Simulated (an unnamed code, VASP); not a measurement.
## Si2W: VASP beside the unnamed code

```xyz
9
Lattice="4.6146 0.0000 -0.0001 -2.3073 3.9962 0.0000 -0.0002 -0.0001 6.6457" Properties=species:S:1:pos:R:3 pbc="T T T"
Si    2.3073    2.6885    3.3228
Si   -1.1749    3.3423    5.5381
Si    1.1748    3.3424    1.1076
Si   -0.0001    1.3076    3.3229
Si    3.4820    0.6538    5.5380
Si    1.1324    0.6539    1.1076
W    -1.1537    1.9981    1.1076
W     1.1535    1.9981    5.5380
W     2.3073    0.0000    3.3228
```

Change from the starting cell: cell x1, atoms moved at random (sigma 0.15 Å) and cell strained at random (1.5 %), then relaxed without symmetry.

Alike in both runs: functional PBE; k mesh 6 × 6 × 4; occupations gaussian, width 0.2 eV; no spin polarisation.

The unnamed code relaxed the structure, and its values are those at the end. VASP's run is a single point on that final structure, the one shown.

|  | VASP | unnamed code |
| --- | --- | --- |
| version | VASP 6.6.1 | unnamed code |
| potentials or method | VASP PAW PBE potentials, release 64 (Si, W_sv) | scalar-relativistic, plane waves, PAW |
| plane-wave cutoff (eV) | 520 | 420 |
| valence electrons in the cell | 66 | 66 |

VASP gave:

```
pressure (GPa) : 0.1
```

What did the unnamed code give for the same quantities?

Pressure (GPa): 0.0.

Spin-orbit coupling is off throughout.

Cost of the runs:

- unnamed code: 121 s of wall time on 1 thread of an AMD EPYC 9R45 (Zen 5), started by `dft run input.yaml --threads 1 --pin off --max-ram 2560MiB --backend cpu --events-out ev --progress --plain --runs-dir out`.

Each run was timed once on a host shared with other jobs, which can slow it. The unnamed code's time covers its whole relaxation, of 7 steps. The unnamed code was a development build. These times show the scale of the cost.
